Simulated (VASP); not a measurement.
# Cu (Fm-3m) in VASP: a series of runs

Runs on Cu. Level: PBE. Tasks: single point.

Everything below comes from runs of VASP 6.6.1. Logs are shortened: lines on timing, memory, paths and dates and some standing lists are left out, and cuts for length are marked.

## 1. The cell of the first run

It takes space group Fm-3m (No. 225, cubic). The conventional cell has a = 3.606 Å, b = 3.606 Å, c = 3.606 Å, α = 90.00°, β = 90.00°, γ = 90.00°. Cu (site symmetry m-3m) has 12 Cu at 2.55 Å within 3.4 Å.

## 2. Single point, PBE (11.72 Å³/atom)

Contents of INCAR:

```
SYSTEM = Cu
PREC = Accurate
ENCUT = 600
EDIFF = 1E-6
ISMEAR = -1
SIGMA = 0.15
LREAL = .False.
LASPH = .True.
NELM = 120
ALGO = Normal
ISIF = 2
LWAVE = .False.
LCHARG = .False.
GGA = PE
NBANDS = 12
GGA_COMPAT = .False.
```

Contents of KPOINTS:

```
regular mesh
0
Gamma
  20 20 20
  0 0 0
```

Contents of POSCAR:

```
Cu
1.0
    0.0000000000      1.8029839541      1.8029839541
    1.8029839541      0.0000000000      1.8029839541
    1.8029839541      1.8029839541      0.0000000000
Cu
1
Direct
    0.0000000000      0.0000000000      0.0000000000
```

Potentials or basis: VASP PAW PBE potentials, release 64 (Cu).

The run is started by

```console
$ cat potpaw_PBE.64/Cu/POTCAR > POTCAR
$ mpirun -np 1 vasp_std > vasp.out
```

OUTCAR:

```text
SYSTEM = Cu
   PREC = Accurate
   ENCUT = 600
   EDIFF = 1E-6
   ISMEAR = -1
   LREAL = .False.
   LASPH = .True.
   NELM = 120
   ISIF = 2
   GGA = PE

 ion  position               nearest neighbor table
   1  0.000  0.000  0.000-

  LATTYP: Found a face centered cubic cell.
 ALAT       =     3.6059679082

  Lattice vectors:

 A1 = (   0.0000000000,   1.8029839541,   1.8029839541)
 A2 = (   1.8029839541,   0.0000000000,   1.8029839541)
 A3 = (   1.8029839541,   1.8029839541,   0.0000000000)

Analysis of symmetry for initial positions (statically):
=====================================================================
 Subroutine PRICEL returns:
 Original cell was already a primitive cell.

 Routine SETGRP: Setting up the symmetry group for a
 face centered cubic supercell.

 Subroutine GETGRP returns: Found 48 space group operations
 (whereof 48 operations were pure point group operations)
 out of a pool of 48 trial point group operations.

The static configuration has the point symmetry O_h .

Analysis of symmetry for dynamics (positions and initial velocities):
=====================================================================
 Subroutine PRICEL returns:
 Original cell was already a primitive cell.

 Routine SETGRP: Setting up the symmetry group for a
 face centered cubic supercell.

 Subroutine GETGRP returns: Found 48 space group operations
 (whereof 48 operations were pure point group operations)
 out of a pool of 48 trial point group operations.

The dynamic configuration has the point symmetry O_h .

 Subroutine INISYM returns: Found 48 space group operations
 (whereof 48 operations are pure point group operations),
 and found     1 'primitive' translations

----------------------------------------------------------------------------------------

                                     Primitive cell

  volume of cell :      11.7221

  direct lattice vectors                    reciprocal lattice vectors
     0.000000000  1.802983954  1.802983954    -0.277318053  0.277318053  0.277318053
     1.802983954  0.000000000  1.802983954     0.277318053 -0.277318053  0.277318053
     1.802983954  1.802983954  0.000000000     0.277318053  0.277318053 -0.277318053

  length of vectors
     2.549804361  2.549804361  2.549804361     0.480328958  0.480328958  0.480328958

  position of ions in fractional coordinates (direct lattice)
     0.000000000  0.000000000  0.000000000

  ion indices of the primitive-cell ions
   primitive index   ion index
                 1           1

----------------------------------------------------------------------------------------

 KPOINTS: regular mesh

Automatic generation of k-mesh.
 Grid dimensions read from file:
 generate k-points for:   20   20   20

 Generating k-lattice:

  Cartesian coordinates                     Fractional coordinates (reciprocal lattice)
    -0.013865903  0.013865903  0.013865903     0.050000000  0.000000000  0.000000000
     0.013865903 -0.013865903  0.013865903     0.000000000  0.050000000  0.000000000
     0.013865903  0.013865903 -0.013865903     0.000000000  0.000000000  0.050000000

  Length of vectors
     0.024016448  0.024016448  0.024016448

  Shift w.r.t. Gamma in fractional coordinates (k-lattice)
     0.000000000  0.000000000  0.000000000

 Subroutine IBZKPT returns following result:
 ===========================================

 Found    256 irreducible k-points:

 Following reciprocal coordinates:
            Coordinates               Weight
  0.000000  0.000000  0.000000      1.000000
  0.050000  0.000000  0.000000      8.000000
  0.100000  0.000000  0.000000      8.000000
  0.150000  0.000000  0.000000      8.000000
  0.200000  0.000000  0.000000      8.000000
  0.250000  0.000000  0.000000      8.000000
[... 16 lines left out ...]
 -0.400000  0.050000  0.000000     24.000000
 -0.350000  0.050000  0.000000     24.000000
 [... further k-points ...]
   k-points           NKPTS =    256   k-points in BZ     NKDIM =    256   number of bands    NBANDS=     12
   number of dos      NEDOS =    301   number of ions     NIONS =      1
   total plane-waves  NPLWV =   8000
   dimension x,y,z NGX =    20 NGY =   20 NGZ =   20
   dimension x,y,z NGXF=    40 NGYF=   40 NGZF=   40
   ions per type =               1
   NGX,Y,Z   is equivalent  to a cutoff of  13.04, 13.04, 13.04 a.u.
   NGXF,Y,Z  is equivalent  to a cutoff of  26.08, 26.08, 26.08 a.u.
 SYSTEM =  Cu
   PREC   = accura    normal or accurate (medium, high low for compatibility)
   ISTART =      0    job   : 0-new  1-cont  2-samecut
   ICHARG =      2    charge: 1-file 2-atom 10-const
   ISPIN  =      1    spin polarized calculation?
   LNONCOLLINEAR =      F non collinear calculations
   LSORBIT =      F    spin-orbit coupling
   LASPH  =      T    aspherical Exc in radial PAW
   ENCUT  =  600.0 eV  44.10 Ry    6.64 a.u.   5.09  5.09  5.09*2*pi/ulx,y,z
   NELM   =    120;   NELMIN=  2; NELMDL= -5     # of ELM steps
   EDIFF  = 0.1E-05   stopping-criterion for ELM
   LREAL  =      F    real-space projection
   EDIFFG = 0.1E-04   stopping-criterion for IOM
   NSW    =      0    number of steps for IOM
   IBRION =     -1    ionic relax: 0-MD 1-quasi-New 2-CG
   NFREE  =      0    steps in history (QN), initial steepest desc. (CG)
   ISIF   =      2    stress and relaxation
   ISYM   =      2    0-nonsym 1-usesym 2-fastsym
   POTIM  = 0.5000    time-step for ionic-motion
   TEBEG  =    0.0;   TEEND  =   0.0 temperature during run
   PSTRESS=    0.0 pullay stress
   NELECT =      11.0000    total number of electrons
   NUPDOWN=      -1.0000    fix difference up-down
   EMIN   =  10.00;   EMAX   =-10.00  energy-range for DOS
   EFERMI =   0.00;   METHOD = LEGACY
   ISMEAR =    -1;   SIGMA  =   0.15  broadening in eV -4-tet -1-fermi 0-gaus
   EFERMI_NEDOS =   21; number of points for ismear=-14 and -15
   IALGO  =     38    algorithm
   IMIX   =      4    mixing-type and parameters
     AMIX     =   0.40;   BMIX     =  1.00
     AMIX_MAG =   1.60;   BMIX_MAG =  1.00
  volume/ion in A,a.u.               =      11.72        79.10
  Fermi-wavevector in a.u.,A,eV,Ry     =   1.602768  3.028791 34.951513  2.568864
  Thomas-Fermi vector in A             =   2.699536
   LORBIT       =      0    0 simple, 1 ext, 2 COOP (PROOUT), +10 PAW based schemes
   GGA     = PE    functional components
   LHFCALC =     F    Hartree Fock is set to
   AEXX    =    0.0000 exact exchange contribution
   IVDW    =     0    specifies the selected vdW correction
   LEPSILON=     F    determine dielectric tensor
   LRPA    =     F    only Hartree local field effects (RPA)
 non-spin polarized calculation
  energy-cutoff  :      600.00
  volume of cell :       11.72
 maximum number of plane-waves:       400
   NGX = 11   NGY = 11   NGZ = 11

 number of electron      11.0000004 magnetization

 Free energy of the ion-electron system (eV)
  ---------------------------------------------------
  ext. energy  EPLUGINS =         0.00000000
  ---------------------------------------------------
  free energy    TOTEN  =        -3.73627948 eV

  energy without entropy =       -3.71469615  energy(sigma->0) =       -3.72548781

 E-fermi :   7.6919     XC(G=0): -12.7700

 val. band max:        7.6377592480   @ k =   0.5000   0.2500   0.1000
 cond. band min:       7.7054499239   @ k =   0.5000   0.3500   0.1500
 fundamental gap:      0.0676906759
 Fermi energy:         7.6918980102

 k-point     1 :       0.0000    0.0000    0.0000
  band No.  band energies     occupation
      1      -1.7299      2.00000
      2       4.6247      2.00000
      3       4.6247      2.00000
      4       4.6247      2.00000
      5       5.4560      2.00000
      6       5.4560      2.00000
      7      30.3329      0.00000
      8      33.0356      0.00000
      9      33.0356      0.00000
     10      33.0356      0.00000
     11      35.5327      0.00000
     12      35.5327      0.00000

 k-point     2 :       0.0500    0.0000    0.0000
  band No.  band energies     occupation
      1      -1.6382      2.00000
      2       4.6050      2.00000
      3       4.6423      2.00000
      4       4.6423      2.00000
      5       5.4489      2.00000
      6       5.4489      2.00000
      7      29.8472      0.00000
      8      31.7893      0.00000
      9      32.7287      0.00000
     10      32.7287      0.00000
     11      35.9692      0.00000
     12      35.9692      0.00000

 k-point     3 :       0.1000    0.0000    0.0000
  band No.  band energies     occupation
      1      -1.3656      2.00000
      2       4.5503      2.00000
      3       4.6896      2.00000
      4       4.6896      2.00000
      5       5.4330      2.00000
      6       5.4330      2.00000
      7      27.8397      0.00000
      8      31.1058      0.00000
      9      32.1347      0.00000
     10      32.1347      0.00000
     11      36.9195      0.00000
     12      36.9195      0.00000
[... 286 lines left out ...]
 k-point    23 :      -0.4000    0.0500    0.0000
  band No.  band energies     occupation
      1       2.4459      2.00000
      2       4.5998      2.00000
      3       4.6466      2.00000
      4       5.3541      2.00000
      5       5.9053      1.99999
      6       6.3750      1.99969
      7      13.1471      0.00000
      8      27.6169      0.00000
      9      29.5452      0.00000
     10      30.2421      0.00000
     11      33.1691      0.00000
     12      34.5569      0.00000

 k-point    24 :      -0.3500    0.0500    0.0000
  band No.  band energies     occupation
      1       2.0972      2.00000
      2       4.6509      2.00000
      3       4.6912      2.00000
      4       4.8249      2.00000
      5       5.7749      1.99999
      6       6.0603      1.99996
      7      15.0028      0.00000
      8      27.5582      0.00000
      9      29.9445      0.00000
     10      30.9655      0.00000
     11      33.2511      0.00000
     12      35.0050      0.00000

 [... further k-points ...]
[... 5 lines left out ...]
  --------------------------------------------------------------------------------------
  -------------------------------------------------------------------------------------
  Total        0.2627074      0.2627074      0.2627074     -0.0000000      0.0000000     -0.0000000
  in kB       35.9068436     35.9068436     35.9068436     -0.0000000      0.0000000     -0.0000000
  external PRESSURE =      35.9068436 kB  Pullay stress =       0.0000000 kB

 VOLUME and BASIS-vectors are now :
 -----------------------------------------------------------------------------
  energy-cutoff  :      600.00
  volume of cell :       11.72
      direct lattice vectors                 reciprocal lattice vectors
     0.000000000  1.802983954  1.802983954    -0.277318053  0.277318053  0.277318053
     1.802983954  0.000000000  1.802983954     0.277318053 -0.277318053  0.277318053
     1.802983954  1.802983954  0.000000000     0.277318053  0.277318053 -0.277318053

 POSITION                                       TOTAL-FORCE (eV/Angst)
 -----------------------------------------------------------------------------------
      0.00000      0.00000      0.00000        -0.000000     -0.000000     -0.000000
 -----------------------------------------------------------------------------------
    total drift:                                0.000000      0.000000      0.000000

  FREE ENERGIE OF THE ION-ELECTRON SYSTEM (eV)
  ---------------------------------------------------
  free  energy   TOTEN  =        -3.7362794791 eV

  energy  without entropy=       -3.7146961464  energy(sigma->0) =       -3.72548781
```

Run time: 39 s. Hardware: 1 thread of Intel Xeon (Emerald Rapids), shared host; peak memory 0.15 GiB.

Results:

| Item | Value |
| --- | --- |
| Free energy | -3.7363 eV |
| Pressure | 3.6 GPa |
| Band gap on the k mesh | zero (an odd number of electrons rules out a gap without spin polarisation) |

Levels at points of the mesh, in eV from the Fermi level:
| k point | band 3 | band 4 | band 5 | band 6 | band 7 | band 8 | band 9 | band 10 |
| --- | --- | --- | --- | --- | --- | --- | --- | --- |
| (0.00, 0.00, 0.00) | -3.07 | -3.07 | -2.24 | -2.24 | 22.64 | 25.34 | 25.34 | 25.34 |
| (0.50, 0.00, 0.00) | -3.10 | -1.66 | -1.66 | -1.04 | 3.78 | 21.13 | 22.17 | 22.17 |
| (0.50, 0.50, 0.00) | -1.68 | -1.52 | -1.52 | 1.48 | 7.15 | 13.13 | 13.13 | 17.64 |

Caveat: the cell stands under pressure.

## 3. Single point, PBE (12.20 Å³/atom)

This run uses another cell than the first one, of 12.20 Å³/atom.

Contents of INCAR:

```
SYSTEM = Cu
PREC = Accurate
ENCUT = 600
EDIFF = 1E-6
ISMEAR = -1
SIGMA = 0.15
LREAL = .FALSE.
LASPH = .TRUE.
NELM = 120
ALGO = Normal
ISIF = 2
LWAVE = .FALSE.
LCHARG = .FALSE.
GGA = PE
NBANDS = 12
GGA_COMPAT = .FALSE.
```

Contents of KPOINTS:

```
Automatic mesh
0
G
  20 20 20
  0 0 0
```

Contents of POSCAR:

```
Cu
1.0
    0.0000000000      1.8271879692      1.8271879692
    1.8271879692      0.0000000000      1.8271879692
    1.8271879692      1.8271879692      0.0000000000
Cu
1
Direct
    0.0000000000      0.0000000000      0.0000000000
```

Potentials or basis: VASP PAW PBE potentials, release 64 (Cu).

The run is started by

```console
$ cat potpaw_PBE.64/Cu/POTCAR > POTCAR
$ mpirun -np 1 vasp_std > vasp.out
```

OUTCAR:

```text
SYSTEM = Cu
   PREC = Accurate
   ENCUT = 600
   EDIFF = 1E-6
   ISMEAR = -1
   LREAL = .FALSE.
   LASPH = .TRUE.
   NELM = 120
   ISIF = 2
   GGA = PE

 ion  position               nearest neighbor table
   1  0.000  0.000  0.000-

  LATTYP: Found a face centered cubic cell.
 ALAT       =     3.6543759384

  Lattice vectors:

 A1 = (   0.0000000000,   1.8271879692,   1.8271879692)
 A2 = (   1.8271879692,   0.0000000000,   1.8271879692)
 A3 = (   1.8271879692,   1.8271879692,   0.0000000000)

Analysis of symmetry for initial positions (statically):
=====================================================================
 Subroutine PRICEL returns:
 Original cell was already a primitive cell.

 Routine SETGRP: Setting up the symmetry group for a
 face centered cubic supercell.

 Subroutine GETGRP returns: Found 48 space group operations
 (whereof 48 operations were pure point group operations)
 out of a pool of 48 trial point group operations.

The static configuration has the point symmetry O_h .

Analysis of symmetry for dynamics (positions and initial velocities):
=====================================================================
 Subroutine PRICEL returns:
 Original cell was already a primitive cell.

 Routine SETGRP: Setting up the symmetry group for a
 face centered cubic supercell.

 Subroutine GETGRP returns: Found 48 space group operations
 (whereof 48 operations were pure point group operations)
 out of a pool of 48 trial point group operations.

The dynamic configuration has the point symmetry O_h .

 Subroutine INISYM returns: Found 48 space group operations
 (whereof 48 operations are pure point group operations),
 and found     1 'primitive' translations

----------------------------------------------------------------------------------------

                                     Primitive cell

  volume of cell :      12.2006

  direct lattice vectors                    reciprocal lattice vectors
[... 106 lines left out ...]
  volume/ion in A,a.u.               =      12.20        82.33
  Fermi-wavevector in a.u.,A,eV,Ry     =   1.581536  2.988670 34.031669  2.501257
  Thomas-Fermi vector in A             =   2.681597
   LORBIT       =      0    0 simple, 1 ext, 2 COOP (PROOUT), +10 PAW based schemes
   GGA     = PE    functional components
   LHFCALC =     F    Hartree Fock is set to
   AEXX    =    0.0000 exact exchange contribution
   IVDW    =     0    specifies the selected vdW correction
   LEPSILON=     F    determine dielectric tensor
   LRPA    =     F    only Hartree local field effects (RPA)
 non-spin polarized calculation
  energy-cutoff  :      600.00
  volume of cell :       12.20
 maximum number of plane-waves:       419
 NGX is ok and might be reduce to    24

 number of electron      11.0000001 magnetization

 Free energy of the ion-electron system (eV)
  ---------------------------------------------------
  ext. energy  EPLUGINS =         0.00000000
  ---------------------------------------------------
  free energy    TOTEN  =        -3.73829743 eV

  energy without entropy =       -3.71624209  energy(sigma->0) =       -3.72726976

 E-fermi :   7.1987     XC(G=0): -12.5389

 val. band max:        7.1961729425   @ k =   0.5000   0.3500   0.1500
 cond. band min:       7.2396766653   @ k =   0.4500   0.3500   0.0000
 fundamental gap:      0.0435037228
 Fermi energy:         7.1986621354

 k-point     1 :       0.0000    0.0000    0.0000
  band No.  band energies     occupation
      1      -1.9173      2.00000
      2       4.2558      2.00000
      3       4.2558      2.00000
      4       4.2558      2.00000
      5       5.0369      2.00000
      6       5.0369      2.00000
      7      29.5224      0.00000
      8      31.9158      0.00000
      9      31.9158      0.00000
     10      31.9158      0.00000
     11      34.3853      0.00000
     12      34.3853      0.00000
[... 331 lines left out ...]
 k-point    24 :      -0.3500    0.0500    0.0000
  band No.  band energies     occupation
      1       1.8290      2.00000
      2       4.2817      2.00000
      3       4.3194      2.00000
      4       4.4623      2.00000
      5       5.3376      1.99999
      6       5.6103      1.99995
      7      14.2795      0.00000
      8      26.6075      0.00000
      9      29.0214      0.00000
     10      29.8153      0.00000
     11      32.1924      0.00000
     12      33.8800      0.00000

 [... further k-points ...]
[... 5 lines left out ...]
  --------------------------------------------------------------------------------------
  -------------------------------------------------------------------------------------
  Total       -0.1533967     -0.1533967     -0.1533967      0.0000000     -0.0000000      0.0000000
  in kB      -20.1440525    -20.1440525    -20.1440525      0.0000000     -0.0000000      0.0000000
  external PRESSURE =     -20.1440525 kB  Pullay stress =       0.0000000 kB

 VOLUME and BASIS-vectors are now :
 -----------------------------------------------------------------------------
  energy-cutoff  :      600.00
  volume of cell :       12.20
      direct lattice vectors                 reciprocal lattice vectors
     0.000000000  1.827187969  1.827187969    -0.273644534  0.273644534  0.273644534
     1.827187969  0.000000000  1.827187969     0.273644534 -0.273644534  0.273644534
     1.827187969  1.827187969  0.000000000     0.273644534  0.273644534 -0.273644534

 POSITION                                       TOTAL-FORCE (eV/Angst)
 -----------------------------------------------------------------------------------
      0.00000      0.00000      0.00000         0.000000      0.000000     -0.000000
 -----------------------------------------------------------------------------------
    total drift:                               -0.000000      0.000000     -0.000000

  FREE ENERGIE OF THE ION-ELECTRON SYSTEM (eV)
  ---------------------------------------------------
  free  energy   TOTEN  =        -3.7382974267 eV

  energy  without entropy=       -3.7162420881  energy(sigma->0) =       -3.72726976
```

stdout:

```text
POSCAR found type information on POSCAR Cu
 POSCAR found :  1 types and       1 ions
 scaLAPACK will be used
 LDA part: xc-table for (Slater+PW92), standard interpolation
 POSCAR, INCAR and KPOINTS ok, starting setup
 FFT: planning ... GRIDC
 FFT: planning ... GRID_SOFT
 FFT: planning ... GRID
 WAVECAR not read
 entering main loop
```

It took 41 s on 1 thread of Intel Xeon (Emerald Rapids), shared host; peak memory 0.17 GiB.

Results:

| Quantity | Value |
| --- | --- |
| Free energy | -3.7383 eV |
| Pressure | -2.0 GPa |
| Band gap on the k mesh | zero (an odd number of electrons rules out a gap without spin polarisation) |

Levels at points of the mesh, in eV from the Fermi level:
| k point | band 4 | band 5 | band 6 | band 7 | band 8 | band 9 |
| --- | --- | --- | --- | --- | --- | --- |
| (0.00, 0.00, 0.00) | -2.94 | -2.16 | -2.16 | 22.32 | 24.72 | 24.72 |
| (0.50, 0.00, 0.00) | -1.62 | -1.62 | -0.92 | 3.58 | 20.83 | 21.56 |
| (0.50, 0.50, 0.00) | -1.49 | -1.49 | 1.51 | 6.88 | 12.82 | 12.82 |

The gap in the log of VASP goes by the Fermi energy; the results here count the filled bands.